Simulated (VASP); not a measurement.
VI:

```
V I
1.0
     3.84597    0.00000    0.00000
     0.00000    3.84597    0.00000
     0.00000    0.00000    3.84597
V I
1 1
Direct
  0.00000 0.00000 0.00000
  0.50000 0.50000 0.50000
```

| Quantity | Value |
| --- | --- |
| Program | VASP 6.6.1 |
| Task | relaxation of cell and atoms |
| Functional | PBE |
| Potentials or basis | VASP PAW PBE potentials, release 64 (V_sv, I) |
| Cutoff | 600 eV |
| k mesh | 4 × 4 × 4 |
| Occupations | gaussian, width 0.1 eV |
| Spin | collinear spin, ferromagnetic start |
| Starting moments | [3.79, 0.0] μB |

At the start: pressure -4.6 GPa; volume 28.44 Å³/atom.

Q: How do energy, volume and symmetry change on relaxing?

A: Over 3 steps the energy falls by 64.7 meV/atom and the volume is 24.17 Å³/atom (-15.0 %); space group Pm-3m (No. 221, to 0.1 Å) before and after; moment 3.68 μB per cell.

Step by step:
```csv
step,energy change (eV),largest force (eV/Å),pressure (GPa),volume (Å³)
1,0.0000,0.0000,-4.56,56.89
2,-0.1194,0.0000,-1.34,50.48
3,-0.1295,0.0000,-0.06,48.34
```

Final structure:
```xyz
2
Lattice="3.6427 0.0000 0.0000 0.0000 3.6427 0.0000 0.0000 0.0000 3.6427" Properties=species:S:1:pos:R:3 pbc="T T T"
V     0.0000    0.0000    0.0000
I     1.8214    1.8214    1.8214
```

Caveat: the k points lie up to 0.43 Å⁻¹ apart in the final cell; the volume moved by over 15 % at a fixed basis, so the end points are rough.

The PBE cell relaxation behind this (2 atoms in its input) took 29 s (wall time) on one MPI rank of AMD EPYC 9R45 (Zen 5). Command: `mpirun -np 1 vasp_std > vasp.out`. The host was shared with other jobs.
